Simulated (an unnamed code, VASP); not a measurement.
One calculation of WS2, two programs

INCAR

```
SYSTEM = WS2
PREC = Accurate
ENCUT = 520
EDIFF = 1E-7
ISMEAR = 0
SIGMA = 0.05
LREAL = .False.
LASPH = .True.
NELM = 60
ALGO = Normal
ISIF = 2
LWAVE = .False.
LCHARG = .True.
GGA = PE
LELF = .True.
LVHAR = .True.
NBANDS = 35
```

File KPOINTS:

```
Automatic mesh
0
Gamma
  12 12 2
  0 0 0
```

POSCAR

```
WS2
1.0
    3.1877810946      0.0000000000      0.0000000000
   -1.5938905473      2.7606994096      0.0000000000
    0.0000000000      0.0000000000     14.7749679767
W S
2 4
Direct
    0.4274426812      0.6666666667      0.2500000000
    0.5725573188      0.3333333333      0.7500000000
    0.2392337380      0.6666666667      0.6436696682
    0.7607662620      0.3333333333      0.1436696682
    0.2392337380      0.6666666667      0.8563303318
    0.7607662620      0.3333333333      0.3563303318
```

Input for the unnamed code:

```yaml
crystal:
  lattice:
    - [3.1877810946, 0.0, 0.0]
    - [-1.5938905473, 2.7606994096, 0.0]
    - [0.0, 0.0, 14.7749679767]
  atoms:
    - { symbol: W, position: [0.4274426812, 0.6666666667, 0.25] }
    - { symbol: W, position: [0.5725573188, 0.3333333333, 0.75] }
    - { symbol: S, position: [0.239233738, 0.6666666667, 0.6436696682] }
    - { symbol: S, position: [0.760766262, 0.3333333333, 0.1436696682] }
    - { symbol: S, position: [0.239233738, 0.6666666667, 0.8563303318] }
    - { symbol: S, position: [0.760766262, 0.3333333333, 0.3563303318] }
basis:
  ecutwfc: 420
kpoints:
  mp_grid: { grid: [12, 12, 2] }
hamiltonian:
  xc: pbe
scf:
  occupations: { method: gaussian, width: 0.05 }
output:
  forces: true
  stress: true
  eigenvalues: true
```

Change from the starting cell: mode 4 (3.6 1/cm) frozen in, largest displacement +0.300 Å.

Alike in both runs: task single point; functional PBE; k mesh 12 × 12 × 2; occupations gaussian, width 0.05 eV; no spin polarisation.

|  | VASP | unnamed code |
| --- | --- | --- |
| version | VASP 6.6.1 | unnamed code |
| potentials or method | VASP PAW PBE potentials, release 64 (W_sv, S) | scalar-relativistic, plane waves, PAW |
| plane-wave cutoff (eV) | 520 | 420 |
| valence electrons in the cell | 52 | 52 |

VASP gave:

* gap on the k mesh at the Fermi level (eV): 1.63
* least direct gap on the mesh (eV): 1.80
* pressure (GPa): 0.0

Task: Which values does the unnamed code return?

Result: gap on the k mesh at the Fermi level (eV): 1.62; least direct gap on the mesh (eV): 1.80; pressure (GPa): 0.0.

Spin-orbit coupling is off throughout.

Time and hardware:

- unnamed code: 7.2 s of wall time on 2 threads of an Intel Xeon 6975P-C (Granite Rapids), started by `dft run input.yaml --threads 2 --pin off --max-ram 5120MiB --backend cpu --events-out ev --progress --plain --runs-dir out`.

Each time is that of a single run on a shared host, so it is rough. A run may also have computed things that aren't shown. The unnamed code was a development build. These times show the scale of the cost.
